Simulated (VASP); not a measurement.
A run of VASP 6.6.1 is set up as follows.

The input INCAR:

```
SYSTEM = AlAs
ALGO     = Normal         ! electronic algorithm
EDIFF    = 1E-6           ! SCF threshold, eV
ENCUT    = 500            ! plane-wave cutoff, eV
GGA      = PS             ! functional
GGA_COMPAT= .False.      
ISIF     = 2              ! what is computed and relaxed
ISMEAR   = -1             ! smearing method
LASPH    = .True.         ! aspherical terms in the spheres
LCHARG   = .False.        ! write CHGCAR
LREAL    = .False.        ! projectors in reciprocal space
LWAVE    = .False.        ! write WAVECAR
NBANDS   = 11             ! bands
NELM     = 120            ! most SCF steps
PREC     = Accurate       ! precision mode
SIGMA    = 0.05           ! smearing width, eV
```

The input KPOINTS:

```
k-points
0
Gamma
  8 8 8
  0 0 0
```

The input POSCAR:

```
AlAs
1.0
    0.0000000000      2.6113303055      2.6113303055
    2.6113303055      0.0000000000      2.6113303055
    2.6113303055      2.6113303055      0.0000000000
As Al
1 1
Direct
    0.7500000000      0.7500000000      0.7500000000
    0.0000000000      0.0000000000      0.0000000000
```

Potentials or basis: VASP PAW PBE potentials, release 64 (As, Al).

Launch:

```bash
$ cat potpaw_PBE.64/As/POTCAR potpaw_PBE.64/Al/POTCAR > POTCAR
$ mpirun -np 1 vasp_std > vasp.out
```

**Question.** Estimate the pressure.

**Answer.** 30.9 GPa.

**Question.** Estimate the band gap on the k mesh.

**Answer.** 0.80 eV (least direct gap 3.58 eV).

Caveat: the cell stands under pressure; the PAW data sets were made with another functional, which shifts forces and pressure a little. PBEsol gaps usually lie below the measured ones, often by a third to a half.

The PBEsol single point behind this (2 atoms in its input) took 9.2 s on one MPI rank of Intel Xeon Platinum 8488C (Sapphire Rapids). The host was shared, so the time is rough.
